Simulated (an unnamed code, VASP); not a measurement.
# One calculation of TaS2, two programs

```
S Ta
1.0
     3.23763    0.00000    0.00000
    -1.61881    2.80387    0.00000
     0.00000    0.00000   24.52000
S Ta
2 1
Cartesian
  1.6188 0.9346 7.3853
  1.6188 0.9346 10.5351
  0.0000 1.8692 8.9651
```

Alike in both runs: task single point; functional PBEsol; dispersion D4; k mesh 12 × 12 × 1; occupations gaussian, width 0.04 eV; no spin polarisation.

|  | VASP | unnamed code |
| --- | --- | --- |
| version | VASP 6.6.1 | unnamed code |
| potentials or method | VASP PAW PBE potentials, release 64 (S, Ta_pv), cutoff 400 eV | scalar-relativistic, plane waves, PAW |
| valence electrons in the cell | 23 | 25 |

|  | VASP | unnamed code | unnamed code less VASP |
| --- | --- | --- | --- |
| gap on the k mesh at the Fermi level (eV) | none | none | - |
| rms of the force components (eV/Å) | 0.052 | 0.051 | -0.0009 |

VASP's potentials were made for PBE, not for PBEsol, and the unnamed code warns of the same on its side. A gap of «none» marks a metal or a gap that the smearing closes. VASP's potentials hold 23 valence electrons a cell and the unnamed code's 25, so a difference there can come from the potentials and not from the codes. The unnamed code's warnings: xc potential rough in thin density.

Neither program's run includes spin-orbit coupling.

Time and hardware:

|  | VASP | unnamed code |
| --- | --- | --- |
| wall time | not given | 5.9 s |
| run on | 1 core | 2 threads |
| processor | Intel Xeon 8259CL | Intel Xeon Platinum 8375C (Ice Lake) |
| launch command | `mpirun -np 1 vasp_std > vasp.out` | `dft run input.yaml --threads 2 --pin off --max-ram 5120MiB --backend cpu --events-out ev --progress --plain --runs-dir out` |

Each time is that of a single run on a host shared with other jobs, which can slow it. A time includes anything else that the run computed. The unnamed code was a development build.
